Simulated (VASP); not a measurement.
# NaSrI3 in VASP: notebook

NaSrI3 is run at these levels: HSE06, r2SCAN; tasks: single point.

All numbers are computed with VASP 6.6.1; they aren't measurements. Logs are shortened: lines on timing, memory, paths and dates and some standing lists are left out, and cuts for length are marked.

## 1. The cell of the first run

It takes space group Pm-3m (No. 221, cubic). The conventional cell has a = 6.494 Å, b = 6.494 Å, c = 6.494 Å, α = 90.00°, β = 90.00°, γ = 90.00°. Within 4.3 Å of Sr (site symmetry m-3m) lie 6 I at 3.25 Å. Within 4.3 Å of I (site symmetry 4/mmm) lie 2 Sr at 3.25 Å.

## 2. Single point, HSE06 (strain +1.5%)

File POSCAR:

```
NaSrI3
1.0
    6.4936540890      0.0000000000      0.0000000000
    0.0000000000      6.4936540890      0.0000000000
    0.0000000000      0.0000000000      6.4936540890
Na Sr I
1 1 3
Direct
    0.0000000000      0.0000000000      0.0000000000
    0.5000000000      0.5000000000      0.5000000000
    0.5000000000      0.5000000000      0.0000000000
    0.5000000000      0.0000000000      0.5000000000
    0.0000000000      0.5000000000      0.5000000000
```

File INCAR.step1:

```
SYSTEM = NaSrI3
ALGO = Normal ; EDIFF = 1E-5
ENCUT = 520 ; GGA = PE
ISIF = 2 ; ISMEAR = 0
LASPH = .TRUE. ; LREAL = .FALSE.
LWAVE = .TRUE. ; NBANDS = 27
NELM = 80 ; PREC = Accurate
SIGMA = 0.01
```

File INCAR.step2:

```
SYSTEM = NaSrI3
ALGO = Normal ; EDIFF = 1E-6
ENCUT = 520 ; GGA = PE
HFSCREEN = 0.2079 ; ISIF = 2
ISMEAR = 0 ; ISTART = 1
LASPH = .TRUE. ; LCHARG = .TRUE.
LELF = .TRUE. ; LHFCALC = .TRUE.
LREAL = .FALSE. ; LVHAR = .TRUE.
LWAVE = .FALSE. ; NBANDS = 27
NELM = 80 ; PREC = Accurate
PRECFOCK = Fast ; SIGMA = 0.01
```

File KPOINTS:

```
k-points
0
G
  2 2 2
  0 0 0
```

Potentials or basis: VASP PAW PBE potentials, release 64 (Na_pv, Sr_sv, I).

The run is started by

```
$ cat potpaw_PBE.64/Na_pv/POTCAR potpaw_PBE.64/Sr_sv/POTCAR potpaw_PBE.64/I/POTCAR > POTCAR
$ cp INCAR.step1 INCAR
$ mpirun -np 1 vasp_std > vasp.out
$ cp INCAR.step2 INCAR
$ mpirun -np 1 vasp_std > vasp.out
```

OUTCAR:

```text
SYSTEM = NaSrI3
   EDIFF = 1E-6
   ENCUT = 520
   GGA = PE
   HFSCREEN = 0.2079
   ISIF = 2
   ISMEAR = 0
   ISTART = 1
   LASPH = .TRUE.
   LHFCALC = .TRUE.
   LREAL = .FALSE.
   NELM = 80
   PREC = Accurate
   PRECFOCK = Fast

 ion  position               nearest neighbor table
   1  0.000  0.000  0.000-
   2  0.500  0.500  0.500-   3 3.25   4 3.25   5 3.25   3 3.25   4 3.25   5 3.25
   3  0.500  0.500  0.000-   2 3.25   2 3.25
   4  0.500  0.000  0.500-   2 3.25   2 3.25
   5  0.000  0.500  0.500-   2 3.25   2 3.25

  LATTYP: Found a simple cubic cell.
 ALAT       =     6.4936540890

  Lattice vectors:

 A1 = (   6.4936540890,   0.0000000000,   0.0000000000)
 A2 = (   0.0000000000,   6.4936540890,   0.0000000000)
 A3 = (   0.0000000000,   0.0000000000,   6.4936540890)

Analysis of symmetry for initial positions (statically):
=====================================================================
 Subroutine PRICEL returns:
 Original cell was already a primitive cell.

 Routine SETGRP: Setting up the symmetry group for a
 simple cubic supercell.

 Subroutine GETGRP returns: Found 48 space group operations
 (whereof 48 operations were pure point group operations)
 out of a pool of 48 trial point group operations.

The static configuration has the point symmetry O_h .

Analysis of symmetry for dynamics (positions and initial velocities):
=====================================================================
 Subroutine PRICEL returns:
 Original cell was already a primitive cell.

 Routine SETGRP: Setting up the symmetry group for a
 simple cubic supercell.

 Subroutine GETGRP returns: Found 48 space group operations
 (whereof 48 operations were pure point group operations)
 out of a pool of 48 trial point group operations.

The dynamic configuration has the point symmetry O_h .

 Subroutine INISYM returns: Found 48 space group operations
 (whereof 48 operations are pure point group operations),
 and found     1 'primitive' translations

----------------------------------------------------------------------------------------

                                     Primitive cell

  volume of cell :     273.8214

  direct lattice vectors                    reciprocal lattice vectors
     6.493654089  0.000000000  0.000000000     0.153996500  0.000000000  0.000000000
     0.000000000  6.493654089  0.000000000     0.000000000  0.153996500  0.000000000
     0.000000000  0.000000000  6.493654089     0.000000000  0.000000000  0.153996500

  length of vectors
     6.493654089  6.493654089  6.493654089     0.153996500  0.153996500  0.153996500

  position of ions in fractional coordinates (direct lattice)
     0.000000000  0.000000000  0.000000000
     0.500000000  0.500000000  0.500000000
     0.500000000  0.500000000  0.000000000
     0.500000000  0.000000000  0.500000000
     0.000000000  0.500000000  0.500000000

  ion indices of the primitive-cell ions
   primitive index   ion index
                 1           1
                 2           2
                 3           3
                 4           4
                 5           5

----------------------------------------------------------------------------------------

 KPOINTS: k-points

Automatic generation of k-mesh.
 Grid dimensions read from file:
 generate k-points for:    2    2    2

 Generating k-lattice:

  Cartesian coordinates                     Fractional coordinates (reciprocal lattice)
     0.076998250  0.000000000  0.000000000     0.500000000  0.000000000  0.000000000
     0.000000000  0.076998250  0.000000000     0.000000000  0.500000000  0.000000000
     0.000000000  0.000000000  0.076998250     0.000000000  0.000000000  0.500000000

  Length of vectors
     0.076998250  0.076998250  0.076998250

  Shift w.r.t. Gamma in fractional coordinates (k-lattice)
     0.000000000  0.000000000  0.000000000

 Subroutine IBZKPT returns following result:
 ===========================================

 Found      4 irreducible k-points:

 Following reciprocal coordinates:
            Coordinates               Weight
  0.000000  0.000000  0.000000      1.000000
  0.500000  0.000000  0.000000      3.000000
  0.500000  0.500000  0.000000      3.000000
  0.500000  0.500000  0.500000      1.000000
   k-points           NKPTS =      4   k-points in BZ     NKDIM =      8   number of bands    NBANDS=     27
   number of dos      NEDOS =    301   number of ions     NIONS =      5
   total plane-waves  NPLWV = 110592
   dimension x,y,z NGX =    48 NGY =   48 NGZ =   48
   dimension x,y,z NGXF=    96 NGYF=   96 NGZF=   96
   ions per type =               1   1   3
   NGX,Y,Z   is equivalent  to a cutoff of  12.29, 12.29, 12.29 a.u.
   NGXF,Y,Z  is equivalent  to a cutoff of  24.58, 24.58, 24.58 a.u.
 SYSTEM =  NaSrI3
   PREC   = accura    normal or accurate (medium, high low for compatibility)
   ISTART =      1    job   : 0-new  1-cont  2-samecut
   ICHARG =      0    charge: 1-file 2-atom 10-const
   ISPIN  =      1    spin polarized calculation?
   LNONCOLLINEAR =      F non collinear calculations
   LSORBIT =      F    spin-orbit coupling
   LASPH  =      T    aspherical Exc in radial PAW
   ENCUT  =  520.0 eV  38.22 Ry    6.18 a.u.  12.07 12.07 12.07*2*pi/ulx,y,z
   NELM   =     80;   NELMIN=  2; NELMDL=  0     # of ELM steps
   EDIFF  = 0.1E-05   stopping-criterion for ELM
   LREAL  =      F    real-space projection
   EDIFFG = 0.1E-04   stopping-criterion for IOM
   NSW    =      0    number of steps for IOM
   IBRION =     -1    ionic relax: 0-MD 1-quasi-New 2-CG
   NFREE  =      0    steps in history (QN), initial steepest desc. (CG)
   ISIF   =      2    stress and relaxation
   ISYM   =      3    0-nonsym 1-usesym 2-fastsym
   POTIM  = 0.5000    time-step for ionic-motion
   TEBEG  =    0.0;   TEEND  =   0.0 temperature during run
   PSTRESS=    0.0 pullay stress
   NELECT =      38.0000    total number of electrons
   NUPDOWN=      -1.0000    fix difference up-down
   EMIN   =  10.00;   EMAX   =-10.00  energy-range for DOS
   EFERMI =   0.00;   METHOD = LEGACY
   ISMEAR =     0;   SIGMA  =   0.01  broadening in eV -4-tet -1-fermi 0-gaus
   EFERMI_NEDOS =   21; number of points for ismear=-14 and -15
   IALGO  =     38    algorithm
   IMIX   =      1    mixing-type and parameters
     AMIX     =   0.40;   BMIX     =  1.00
     AMIX_MAG =   1.60;   BMIX_MAG =  1.00
  volume/ion in A,a.u.               =      54.76       369.57
  Fermi-wavevector in a.u.,A,eV,Ry     =   0.847579  1.601692  9.774293  0.718390
  Thomas-Fermi vector in A             =   1.963107
   LORBIT       =      0    0 simple, 1 ext, 2 COOP (PROOUT), +10 PAW based schemes
   GGA     = PE    functional components
   LHFCALC =     T    Hartree Fock is set to
   PRECFOCK=fast      Normal, Fast or Accurate (Low or Medium for compatibility)
   ENCUT4O =  -1.0   cutoff for four orbital integrals eV
   NKREDX  =     1    reduce k-point grid by
   NKREDY  =     1    reduce k-point grid by
   NKREDZ  =     1    reduce k-point grid by
   AEXX    =    0.2500 exact exchange contribution
   HFSCREEN=    0.2079 screening length (either q_TF or 0.3 A-1)
   HFSCREENC=   0.2079 screening length for correlation (either q_TF or 0.3 A-1)
   ENCUTFOCK=  -1.0 apply spherical cutoff to Coloumb kernel
   IVDW    =     0    specifies the selected vdW correction
   LEPSILON=     F    determine dielectric tensor
   LRPA    =     F    only Hartree local field effects (RPA)
 non-spin polarized calculation
 Gauss-broadening in eV      SIGMA  =   0.01
  energy-cutoff  :      520.00
  volume of cell :      273.82
 maximum number of plane-waves:      7400
  NGX = 28; NGY = 28; NGZ = 28

 number of electron      37.9999988 magnetization

 Free energy of the ion-electron system (eV)
  ---------------------------------------------------
  ext. energy  EPLUGINS =         0.00000000
  ---------------------------------------------------
  free energy    TOTEN  =       -16.41474150 eV

  energy without entropy =      -16.41474150  energy(sigma->0) =      -16.41474150

 E-fermi :  -0.9837     XC(G=0):  -5.3960

 val. band max:       -1.1302385539   @ k =   0.5000   0.5000   0.5000
 cond. band min:       2.2052100615   @ k =   0.0000   0.0000   0.0000
 fundamental gap:      3.3354486154
 Fermi energy:        -0.9837250466

 k-point     1 :       0.0000    0.0000    0.0000
  band No.  band energies     occupation
      1     -37.6417      2.00000
      2     -28.5294      2.00000
      3     -28.5294      2.00000
      4     -28.5294      2.00000
      5     -18.4017      2.00000
      6     -18.4017      2.00000
[... 19 lines left out ...]
     26       5.5747      0.00000
     27       5.7312      0.00000

 k-point     2 :       0.5000    0.0000    0.0000
  band No.  band energies     occupation
      1     -37.6417      2.00000
      2     -28.5294      2.00000
      3     -28.5294      2.00000
      4     -28.5294      2.00000
      5     -18.4241      2.00000
      6     -18.4011      2.00000
[... 19 lines left out ...]
     26       5.6777      0.00000
     27       6.2691      0.00000

 k-point     3 :       0.5000    0.5000    0.0000
  band No.  band energies     occupation
      1     -37.6418      2.00000
      2     -28.5294      2.00000
      3     -28.5294      2.00000
      4     -28.5294      2.00000
      5     -18.4235      2.00000
      6     -18.4235      2.00000
[... 19 lines left out ...]
     26       5.3946      0.00000
     27       6.2370      0.00000

 k-point     4 :       0.5000    0.5000    0.5000
  band No.  band energies     occupation
      1     -37.6418      2.00000
      2     -28.5294      2.00000
      3     -28.5294      2.00000
      4     -28.5294      2.00000
      5     -18.4230      2.00000
      6     -18.4230      2.00000
[... 19 lines left out ...]
     26       6.1406      0.00000
     27       6.4758      0.00000

------------------------ aborting loop because EDIFF is reached ----------------------------------------

  FORCE on cell =-STRESS in cart. coord.  units (eV):
  Direction    XX          YY          ZZ          XY          YZ          ZX
  --------------------------------------------------------------------------------------
  -------------------------------------------------------------------------------------
  Total       -0.6794212     -0.6794212     -0.6794212      0.0000000      0.0000000      0.0000000
  in kB       -3.9754128     -3.9754128     -3.9754128      0.0000000      0.0000000      0.0000000
  external PRESSURE =      -3.9754128 kB  Pullay stress =       0.0000000 kB

 VOLUME and BASIS-vectors are now :
 -----------------------------------------------------------------------------
  energy-cutoff  :      520.00
  volume of cell :      273.82
      direct lattice vectors                 reciprocal lattice vectors
     6.493654089  0.000000000  0.000000000     0.153996500  0.000000000  0.000000000
     0.000000000  6.493654089  0.000000000     0.000000000  0.153996500  0.000000000
     0.000000000  0.000000000  6.493654089     0.000000000  0.000000000  0.153996500

 POSITION                                       TOTAL-FORCE (eV/Angst)
 -----------------------------------------------------------------------------------
      0.00000      0.00000      0.00000         0.000000      0.000000      0.000000
      3.24683      3.24683      3.24683         0.000000      0.000000      0.000000
      3.24683      3.24683      0.00000         0.000000      0.000000      0.000000
      3.24683      0.00000      3.24683         0.000000      0.000000      0.000000
      0.00000      3.24683      3.24683         0.000000      0.000000      0.000000
 -----------------------------------------------------------------------------------
    total drift:                                0.000002     -0.000002     -0.000000

  FREE ENERGIE OF THE ION-ELECTRON SYSTEM (eV)
  ---------------------------------------------------
  free  energy   TOTEN  =       -16.4147414983 eV

  energy  without entropy=      -16.4147414983  energy(sigma->0) =      -16.41474150
```

It took 2.1 min on 1 thread of AMD EPYC 9R45 (Zen 5), shared host; peak memory 0.42 GiB.

Results:

| Quantity | Value |
| --- | --- |
| Free energy | -16.4147 eV |
| Pressure | -0.4 GPa |
| Band gap on the k mesh | 3.34 eV (least direct gap 3.63 eV) |

Levels at points of the mesh, in eV from the valence-band top:
```
           k point  band 15  band 16  band 17  band 18  band 19  band 20  band 21  band 22  band 23  band 24
(0.00, 0.00, 0.00)    -0.51    -0.51    -0.29    -0.29    -0.29     3.34     5.24     5.24     5.24     5.66
(0.50, 0.00, 0.00)    -0.81    -0.81    -0.60    -0.36    -0.36     4.36     5.33     5.35     6.23     6.28
(0.50, 0.50, 0.00)    -0.80    -0.80    -0.79    -0.79    -0.01     4.43     6.32     6.32     6.32     6.49
(0.50, 0.50, 0.50)    -1.31    -1.31     0.00     0.00     0.00     3.79     6.68     6.68     6.68     7.27
```

Caveat: the k points lie up to 0.48 Å⁻¹ apart; the cell differs from its parent crystal (strain +1.5%); the PAW data sets were made with another functional, which shifts forces and pressure a little; spin-orbit coupling is left out, which moves the levels of the heavy elements. A k mesh can miss the band edges.

(Continued in part 2 of 3.)
